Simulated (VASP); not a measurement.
# CmSb (Cmcm) in VASP: further runs

Runs on CmSb. Level: PBEsol. Tasks: relaxation of shape and atoms at fixed volume, single point.

All numbers are computed with VASP 6.6.1; they aren't measurements. Logs are shortened: lines on timing, memory, paths and dates and some standing lists are left out, and cuts for length are marked.

**1. The cell of the first run**

Symmetry: Cmcm, No. 63, orthorhombic system. Conventional cell: a = 4.475 Å, b = 11.824 Å, c = 4.409 Å, α = 90.00°, β = 90.00°, γ = 90.00°. Cm (site symmetry m2m) has 7 Sb at 3.28 to 3.44 Å and 10 Cm at 4.00 to 4.47 Å within 4.5 Å. Within 3.5 Å of Sb (site symmetry m2m) lie 2 Sb at 2.67 Å and 7 Cm at 3.28 to 3.44 Å.

**2. Relaxation of shape and atoms at fixed volume, PBEsol, collinear spin**

The input, INCAR:

```
ALGO = Normal ; EDIFF = 1E-6
EDIFFG = -0.04 ; ENCUT = 600
GGA = PS ; IBRION = 2
ISIF = 4 ; ISMEAR = 0
ISPIN = 2 ; LASPH = T
LCHARG = F ; LMAXMIX = 6
LORBIT = 11 ; LREAL = F
LWAVE = F ; MAGMOM = 7.42 7.42 0 0
NELM = 150 ; NSW = 60
PREC = Accurate ; SIGMA = 0.05
```

The input, KPOINTS:

```
k-points
0
Gamma
  4 4 4
```

The input, POSCAR:

```
CmSb
1.0
    2.2372850144     -5.9121056555      0.0000000000
    2.2372850144      5.9121056555      0.0000000000
    0.0000000000      0.0000000000      4.4090635976
Cm Sb
2 2
Direct
    0.8547500000      0.1452500000      0.2500000000
    0.1452500000      0.8547500000      0.7500000000
    0.5640000000      0.4360000000      0.2500000000
    0.4360000000      0.5640000000      0.7500000000
```

Potentials or basis: VASP PAW PBE potentials, release 64 (Cm, Sb).

Command:

```bash
$ cat potpaw_PBE.64/Cm/POTCAR potpaw_PBE.64/Sb/POTCAR > POTCAR
$ mpirun -np 1 vasp_std > vasp.out
```

OUTCAR:

```text
EDIFF = 1E-6
   EDIFFG = -0.04
   ENCUT = 600
   GGA = PS
   IBRION = 2
   ISIF = 4
   ISMEAR = 0
   ISPIN = 2
   LASPH = T
   LORBIT = 11
   LREAL = F
   NELM = 150
   NSW = 60
   PREC = Accurate

 ion  position               nearest neighbor table
   1  0.855  0.145  0.250-   4 3.28   4 3.28   4 3.28   4 3.28   3 3.34   3 3.34   3 3.44
   2  0.145  0.855  0.750-   3 3.28   3 3.28   3 3.28   3 3.28   4 3.34   4 3.34   4 3.44
   3  0.564  0.436  0.250-   4 2.67   4 2.67   2 3.28   2 3.28   2 3.28   2 3.28   1 3.34   1 3.34
                             1 3.44
   4  0.436  0.564  0.750-   3 2.67   3 2.67   1 3.28   1 3.28   1 3.28   1 3.28   2 3.34   2 3.34
                             2 3.44

  LATTYP: Found a base centered orthorhombic cell.
 ALAT       =     4.4745700288
 B/A-ratio  =     2.6425357598
 C/A-ratio  =     0.9853602847

  Lattice vectors:

 A1 = (   2.2372850144,  -5.9121056555,   0.0000000000)
 A2 = (   2.2372850144,   5.9121056555,   0.0000000000)
 A3 = (   0.0000000000,   0.0000000000,   4.4090635976)

Analysis of symmetry for initial positions (statically):
=====================================================================
 Subroutine PRICEL returns:
 Original cell was already a primitive cell.

 Routine SETGRP: Setting up the symmetry group for a
 base centered orthorhombic supercell.

 Subroutine GETGRP returns: Found  8 space group operations
 (whereof  4 operations were pure point group operations)
 out of a pool of  8 trial point group operations.

The static configuration has the point symmetry C_2h.
 The point group associated with its full space group is D_2h.

Analysis of symmetry for dynamics (positions and initial velocities):
=====================================================================
 Subroutine PRICEL returns:
 Original cell was already a primitive cell.

 Routine SETGRP: Setting up the symmetry group for a
 base centered orthorhombic supercell.

 Subroutine GETGRP returns: Found  8 space group operations
 (whereof  4 operations were pure point group operations)
 out of a pool of  8 trial point group operations.

The dynamic configuration has the point symmetry C_2h.
 The point group associated with its full space group is D_2h.

Analysis of structural, dynamic, and magnetic symmetry:
=====================================================================
 Subroutine PRICEL returns:
 Original cell was already a primitive cell.

 Routine SETGRP: Setting up the symmetry group for a
 base centered orthorhombic supercell.

 Subroutine GETGRP returns: Found  8 space group operations
 (whereof  4 operations were pure point group operations)
 out of a pool of  8 trial point group operations.

The overall configuration has the point symmetry C_2h.
 The point group associated with its full space group is D_2h.

 Subroutine INISYM returns: Found  8 space group operations
 (whereof  4 operations are pure point group operations),
 and found     1 'primitive' translations

----------------------------------------------------------------------------------------

                                     Primitive cell

  volume of cell :     116.6379

  direct lattice vectors                    reciprocal lattice vectors
     2.237285014 -5.912105655  0.000000000     0.223485160 -0.084572237  0.000000000
     2.237285014  5.912105655  0.000000000     0.223485160  0.084572237  0.000000000
     0.000000000  0.000000000  4.409063598     0.000000000  0.000000000  0.226805529

  length of vectors
     6.321268664  6.321268664  4.409063598     0.238952046  0.238952046  0.226805529

  position of ions in fractional coordinates (direct lattice)
     0.854750000  0.145250000  0.250000000
     0.145250000  0.854750000  0.750000000
     0.564000000  0.436000000  0.250000000
     0.436000000  0.564000000  0.750000000

  ion indices of the primitive-cell ions
   primitive index   ion index
                 1           1
                 2           2
                 3           3
                 4           4

----------------------------------------------------------------------------------------

 KPOINTS: k-points

Automatic generation of k-mesh.
 Grid dimensions read from file:
 generate k-points for:    4    4    4

 Generating k-lattice:

  Cartesian coordinates                     Fractional coordinates (reciprocal lattice)
     0.055871290 -0.021143059  0.000000000     0.250000000  0.000000000  0.000000000
     0.055871290  0.021143059  0.000000000     0.000000000  0.250000000  0.000000000
     0.000000000  0.000000000  0.056701382     0.000000000  0.000000000  0.250000000

  Length of vectors
     0.059738011  0.059738011  0.056701382

  Shift w.r.t. Gamma in fractional coordinates (k-lattice)
     0.000000000  0.000000000  0.000000000

 Subroutine IBZKPT returns following result:
 ===========================================

 Found     21 irreducible k-points:

 Following reciprocal coordinates:
            Coordinates               Weight
  0.000000  0.000000  0.000000      1.000000
  0.250000  0.000000  0.000000      4.000000
  0.500000  0.000000  0.000000      2.000000
  0.250000  0.250000  0.000000      2.000000
  0.500000  0.250000  0.000000      4.000000
 -0.250000  0.250000  0.000000      2.000000
[... 13 lines left out ...]
 -0.250000  0.250000  0.500000      2.000000
  0.500000  0.500000  0.500000      1.000000
   k-points           NKPTS =     21   k-points in BZ     NKDIM =     21   number of bands    NBANDS=     34
   number of dos      NEDOS =    301   number of ions     NIONS =      4
   total plane-waves  NPLWV = 104976
   dimension x,y,z NGX =    54 NGY =   54 NGZ =   36
   dimension x,y,z NGXF=   108 NGYF=  108 NGZF=   72
   ions per type =               2   2
   NGX,Y,Z   is equivalent  to a cutoff of  14.20, 14.20, 13.57 a.u.
   NGXF,Y,Z  is equivalent  to a cutoff of  28.40, 28.40, 27.15 a.u.
 SYSTEM =  unknown system
   PREC   = accura    normal or accurate (medium, high low for compatibility)
   ISTART =      0    job   : 0-new  1-cont  2-samecut
   ICHARG =      2    charge: 1-file 2-atom 10-const
   ISPIN  =      2    spin polarized calculation?
   LNONCOLLINEAR =      F non collinear calculations
   LSORBIT =      F    spin-orbit coupling
   LASPH  =      T    aspherical Exc in radial PAW
   ENCUT  =  600.0 eV  44.10 Ry    6.64 a.u.  12.63 12.63  8.81*2*pi/ulx,y,z
   NELM   =    150;   NELMIN=  2; NELMDL= -5     # of ELM steps
   EDIFF  = 0.1E-05   stopping-criterion for ELM
   LREAL  =      F    real-space projection
   EDIFFG = -.4E-01   stopping-criterion for IOM
   NSW    =     60    number of steps for IOM
   IBRION =      2    ionic relax: 0-MD 1-quasi-New 2-CG
   NFREE  =      1    steps in history (QN), initial steepest desc. (CG)
   ISIF   =      4    stress and relaxation
   ISYM   =      2    0-nonsym 1-usesym 2-fastsym
   POTIM  = 0.5000    time-step for ionic-motion
   TEBEG  =    0.0;   TEEND  =   0.0 temperature during run
   PSTRESS=    0.0 pullay stress
   NELECT =      46.0000    total number of electrons
   NUPDOWN=      -1.0000    fix difference up-down
   EMIN   =  10.00;   EMAX   =-10.00  energy-range for DOS
   EFERMI =   0.00;   METHOD = LEGACY
   ISMEAR =     0;   SIGMA  =   0.05  broadening in eV -4-tet -1-fermi 0-gaus
   EFERMI_NEDOS =   21; number of points for ismear=-14 and -15
   IALGO  =     38    algorithm
   IMIX   =      4    mixing-type and parameters
     AMIX     =   0.40;   BMIX     =  1.00
     AMIX_MAG =   1.60;   BMIX_MAG =  1.00
  volume/ion in A,a.u.               =      29.16       196.78
  Fermi-wavevector in a.u.,A,eV,Ry     =   1.200552  2.268714 19.610405  1.441324
  Thomas-Fermi vector in A             =   2.336384
   LORBIT       =     11    0 simple, 1 ext, 2 COOP (PROOUT), +10 PAW based schemes
   GGA     = PS    functional components
   LHFCALC =     F    Hartree Fock is set to
   AEXX    =    0.0000 exact exchange contribution
   IVDW    =     0    specifies the selected vdW correction
   LEPSILON=     F    determine dielectric tensor
   LRPA    =     F    only Hartree local field effects (RPA)
 conjugate gradient relaxation of ions
 spin polarized calculation
 Gauss-broadening in eV      SIGMA  =   0.05
  energy-cutoff  :      600.00
  volume of cell :      116.64
 maximum number of plane-waves:      3922
 NGX is ok and might be reduce to    54
   NGX = 25   NGY = 25   NGZ = 17

--------------------------------------- Ionic step        1  -------------------------------------------

 number of electron      45.9999999 magnetization       9.5585755

 number of electron      45.9999999 magnetization      14.0921765

 Free energy of the ion-electron system (eV)
  ---------------------------------------------------
  ext. energy  EPLUGINS =         0.00000000
  ---------------------------------------------------
  free energy    TOTEN  =       -46.68256211 eV

  energy without entropy =      -46.67447809  energy(sigma->0) =      -46.67852010

------------------------ aborting loop because EDIFF is reached ----------------------------------------

  FORCE on cell =-STRESS in cart. coord.  units (eV):
  Direction    XX          YY          ZZ          XY          YZ          ZX
  --------------------------------------------------------------------------------------
  -------------------------------------------------------------------------------------
  Total       -4.6944607     -1.1124165      5.1629998      0.0000000     -0.0000000      0.0000000
  in kB      -64.4846621    -15.2805203     70.9206706      0.0000000     -0.0000000      0.0000000
  external PRESSURE =      -2.9481706 kB  Pullay stress =       0.0000000 kB
[... 95 lines left out ...]
  FREE ENERGIE OF THE ION-ELECTRON SYSTEM (eV)
  ---------------------------------------------------
  free  energy   TOTEN  =       -48.2706249576 eV

  energy  without entropy=      -48.2688032764  energy(sigma->0) =      -48.26971412

[... ionic steps 4 to 11 ...]

--------------------------------------- Ionic step       12  -------------------------------------------

 number of electron      46.0000002 magnetization      13.9679779

------------------------ aborting loop because EDIFF is reached ----------------------------------------

  FORCE on cell =-STRESS in cart. coord.  units (eV):
  Direction    XX          YY          ZZ          XY          YZ          ZX
  --------------------------------------------------------------------------------------
  -------------------------------------------------------------------------------------
  Total       -1.6827414     -2.1140087     -1.8532271      0.0000000      0.0000000      0.0000000
  in kB      -23.1146919    -29.0387210    -25.4565391      0.0000000      0.0000000      0.0000000
  external PRESSURE =     -25.8699840 kB  Pullay stress =       0.0000000 kB
[... 61 lines left out ...]
  energy  without entropy=      -48.7162395806  energy(sigma->0) =      -48.71692589

--------------------------------------- Ionic step       14  -------------------------------------------

 number of electron      46.0000001 magnetization      13.9679701

 Free energy of the ion-electron system (eV)
  ---------------------------------------------------
  ext. energy  EPLUGINS =         0.00000000
  ---------------------------------------------------
  free energy    TOTEN  =       -48.71806930 eV

  energy without entropy =      -48.71672263  energy(sigma->0) =      -48.71739596

 E-fermi :   8.6150     XC(G=0): -10.5739

 val. band max:        8.5636257547   @ k =   0.2500   0.0000   0.0000
 cond. band min:       8.6312968793   @ k =   0.0000   0.0000   0.0000
 fundamental gap:      0.0676711246
 Fermi energy:         8.6150321245

 spin component 1

 k-point     1 :       0.0000    0.0000    0.0000
  band No.  band energies     occupation
      1     -43.5742      1.00000
      2     -43.5616      1.00000
      3     -13.5822      1.00000
      4     -13.5234      1.00000
      5     -13.3467      1.00000
      6     -13.3283      1.00000
[... 766 lines left out ...]
     33      10.8022      0.00000
     34      10.8022      0.00000
 Fermi energy:         8.6150321245

 spin component 2

 k-point     1 :       0.0000    0.0000    0.0000
  band No.  band energies     occupation
      1     -39.9412      1.00000
      2     -39.9252      1.00000
      3     -10.9781      1.00000
      4     -10.9149      1.00000
      5     -10.6826      1.00000
      6     -10.6723      1.00000
[... 797 lines left out ...]
  FREE ENERGIE OF THE ION-ELECTRON SYSTEM (eV)
  ---------------------------------------------------
  free  energy   TOTEN  =       -48.7180692964 eV

  energy  without entropy=      -48.7167226289  energy(sigma->0) =      -48.71739596

 reached required accuracy - stopping structural energy minimisation

 total charge

# of ion       s       p       d       f       tot
--------------------------------------------------
    1        2.162   6.207   0.725   7.018  16.112
    2        2.162   6.207   0.725   7.018  16.112
    3        1.131   1.369   0.023   0.000   2.524
    4        1.131   1.369   0.023   0.000   2.524
--------------------------------------------------
tot          6.588  15.152   1.496  14.037  37.273

 magnetization (x)

# of ion       s       p       d       f       tot
--------------------------------------------------
    1        0.026  -0.101   0.183   6.628   6.736
    2        0.026  -0.101   0.183   6.628   6.736
    3       -0.008  -0.085   0.006   0.000  -0.087
    4       -0.008  -0.085   0.006   0.000  -0.087
--------------------------------------------------
tot          0.037  -0.374   0.379  13.257  13.299
```

Run time: 32 min. Hardware: 1 thread of Intel Xeon 6975P-C (Granite Rapids), shared host; peak memory 0.5 GiB.

Results:

| Item | Value |
| --- | --- |
| Free energy | -48.7181 eV |
| Energy gained by relaxing | 508.9 meV/atom |
| Ionic steps | 14 |
| Pressure after relaxing | -2.6 GPa |
| Largest force after relaxing | 0.022 eV/Å |
| Band gap on the k mesh | zero (filled and empty bands overlap) |
| Net moment | 13.97 μB per cell |
| Site moments | Cm +6.74; Sb -0.09 μB |
| Valence electrons inside the program's atomic spheres | Cm 16.11; Sb 2.52 |

Forces in eV/Å, atoms in the order of the input:
```
Cm   0.000  0.022  0.000
Cm   0.000 -0.022  0.000
Sb   0.000 -0.002  0.000
Sb   0.000  0.002  0.000
```

Stress tensor (GPa, compression positive):
```
-2.59  0.00  0.00
 0.00 -2.49  0.00
 0.00  0.00 -2.74
```

The path:
| step | energy change (eV) | largest force (eV/Å) | pressure (GPa) | volume (Å³) |
| --- | --- | --- | --- | --- |
| 1 | 0.0000 | 3.6955 | -0.29 | 116.64 |
| 2 | -1.2897 | 1.6096 | -3.24 | 116.64 |
| 3 | -1.5881 | 0.7708 | -3.18 | 116.64 |
| 4 | -1.5993 | 0.8802 | -3.06 | 116.64 |
| 5 | -1.5998 | 0.9143 | -3.00 | 116.64 |
| 6 | -1.7212 | 0.7671 | -2.98 | 116.64 |
| 7 | -1.9627 | 0.3726 | -3.01 | 116.64 |
| 8 | -1.6706 | 1.4000 | -2.52 | 116.64 |
| 9 | -1.9935 | 0.3616 | -2.97 | 116.64 |
| 10 | -1.9946 | 0.3615 | -2.96 | 116.64 |
| 11 | -2.0313 | 0.1506 | -2.68 | 116.64 |
| 12 | -2.0337 | 0.0822 | -2.59 | 116.64 |
| 13 | -2.0351 | 0.0334 | -2.62 | 116.64 |
| 14 | -2.0355 | 0.0219 | -2.61 | 116.64 |

Final structure:
```
CELL_PARAMETERS angstrom
2.08626 -5.87559 0.00000
2.08626 5.87559 0.00000
0.00000 0.00000 4.75762
ATOMIC_POSITIONS crystal
Cm 0.87949 0.12051 0.25000
Cm 0.12051 0.87949 0.75000
Sb 0.61381 0.38619 0.25000
Sb 0.38619 0.61381 0.75000
```

Caveat: the k points lie up to 0.40 Å⁻¹ apart in the final cell; the magnetic or orbital state may not be the lowest; the PAW data sets were made with another functional, which shifts forces and pressure a little; spin-orbit coupling is left out, which moves the levels of the heavy elements.

**3. Single point, PBEsol, collinear spin**

The input, INCAR:

```
PREC = Accurate
ENCUT = 500
EDIFF = 1E-6
ISMEAR = 0
SIGMA = 0.05
LREAL = F
LASPH = T
NELM = 200
ALGO = Normal
ISIF = 2
LWAVE = F
LCHARG = T
ISPIN = 2
MAGMOM = 7 7 0 0
LORBIT = 11
LMAXMIX = 6
GGA = PS
LELF = T
LVHAR = T
NBANDS = 45
GGA_COMPAT = F
```

The input, KPOINTS:

```
regular mesh
0
Gamma
  4 4 4
```

POSCAR is that of step 2.

Potentials or basis: VASP PAW PBE potentials, release 64 (Cm, Sb_d_GW).

Command:

```bash
$ cat potpaw_PBE.64/Cm/POTCAR potpaw_PBE.64/Sb_d_GW/POTCAR > POTCAR
$ mpirun -np 1 vasp_std > vasp.out
```

It took 13 min on 1 thread of AMD EPYC 7R13 (Zen 3), shared host; peak memory 0.43 GiB.

It converged, with:

```yaml
Free_energy: -46.7531 eV
Pressure: -1.1 GPa
Largest_force: 3.629 eV/Å
Net_moment: 14.13 μB per cell
Site_moments: Cm +6.73; Sb -0.09 μB
Valence_electrons_inside_the_program's_atomic_spheres: Cm 16.09; Sb 12.90
```

Forces in eV/Å, atoms in the order of the input:
```
Cm   0.000  0.148  0.000
Cm   0.000 -0.148  0.000
Sb   0.000 -3.629  0.000
Sb   0.000  3.629  0.000
```

Stress tensor (GPa, compression positive):
```
-7.03  0.00  0.00
 0.00 -2.23  0.00
 0.00  0.00  6.05
```

Levels at points of the mesh, in eV from the Fermi level:
Spin up:
| k point | band 37 | band 38 | band 39 | band 40 | band 41 | band 42 | band 43 | band 44 |
| --- | --- | --- | --- | --- | --- | --- | --- | --- |
| (0.00, 0.00, 0.00) | -2.61 | -2.45 | -0.32 | 0.27 | 0.53 | 0.70 | 1.38 | 1.55 |
| (0.50, 0.00, 0.00) | -2.82 | -2.12 | -1.30 | -0.86 | -0.10 | 1.07 | 1.32 | 2.14 |
| (0.50, 0.50, 0.00) | -2.60 | -2.49 | -1.61 | 0.59 | 1.04 | 1.19 | 1.29 | 1.41 |
| (0.00, 0.00, 0.50) | -2.62 | -2.62 | -1.77 | -1.77 | 1.25 | 1.25 | 2.67 | 2.68 |
| (0.50, 0.00, 0.50) | -2.93 | -2.93 | -0.80 | -0.80 | 1.41 | 1.41 | 2.34 | 2.34 |
| (0.50, 0.50, 0.50) | -2.04 | -2.04 | -0.56 | -0.56 | 0.71 | 0.71 | 0.79 | 0.79 |
Spin down:
| k point | band 23 | band 24 | band 25 | band 26 | band 27 | band 28 | band 29 | band 30 |
| --- | --- | --- | --- | --- | --- | --- | --- | --- |
| (0.00, 0.00, 0.00) | -3.38 | -2.28 | -0.38 | -0.07 | 0.03 | 0.26 | 0.47 | 0.49 |
| (0.50, 0.00, 0.00) | -3.22 | -2.52 | -1.26 | -0.34 | 0.26 | 0.32 | 0.51 | 0.54 |
| (0.50, 0.50, 0.00) | -2.96 | -2.91 | -0.91 | -0.46 | 0.22 | 0.37 | 0.38 | 0.48 |
| (0.00, 0.00, 0.50) | -2.69 | -2.69 | -1.13 | -1.13 | 0.36 | 0.36 | 0.58 | 0.58 |
| (0.50, 0.00, 0.50) | -3.40 | -3.40 | -0.03 | -0.03 | 0.43 | 0.43 | 0.61 | 0.61 |
| (0.50, 0.50, 0.50) | -2.47 | -2.47 | -0.35 | -0.35 | 0.17 | 0.17 | 0.54 | 0.54 |

Caveat: the k points lie up to 0.38 Å⁻¹ apart; the magnetic or orbital state may not be the lowest; the PAW data sets were made with another functional, which shifts forces and pressure a little; spin-orbit coupling is left out, which moves the levels of the heavy elements.

The gap in the log of VASP goes by the Fermi energy; the results here count the filled bands.